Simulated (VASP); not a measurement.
# ZnO: single point with PBE+D3(BJ)

ZnO, a slab with vacuum:

```
Zn O
1.0
     3.31900    0.00000    0.00000
    -1.65950    2.87434    0.00000
     0.00000    0.00000   28.00000
Zn O
1 1
Direct
  0.33333 0.66667 0.50000
  0.66667 0.33333 0.50000
```

* Program: VASP 6.6.1
* Task: single point
* Functional: PBE
* Dispersion: D3(BJ)
* Potentials or basis: VASP PAW PBE potentials, release 64 (Zn, O)
* Cutoff: 520 eV
* k mesh: 9 × 9 × 1
* Occupations: gaussian, width 0.02 eV
* Spin: no spin polarisation

```yaml
Band_gap_on_the_k_mesh: 1.64 eV
Dispersion_energy_per_atom: -0.079 eV
```

Levels at points of the mesh, in eV from the valence-band top:
```
           k point  band 5  band 6  band 7  band 8  band 9  band 10  band 11  band 12  band 13  band 14
(0.00, 0.00, 0.00)   -4.69   -4.69   -2.30    0.00    0.00     1.64     4.57     5.24     5.51     5.60
```

Wall time 2.3 min on 1 thread of Intel Xeon 8481C, with other jobs on the host, peak memory 0.39 GiB.
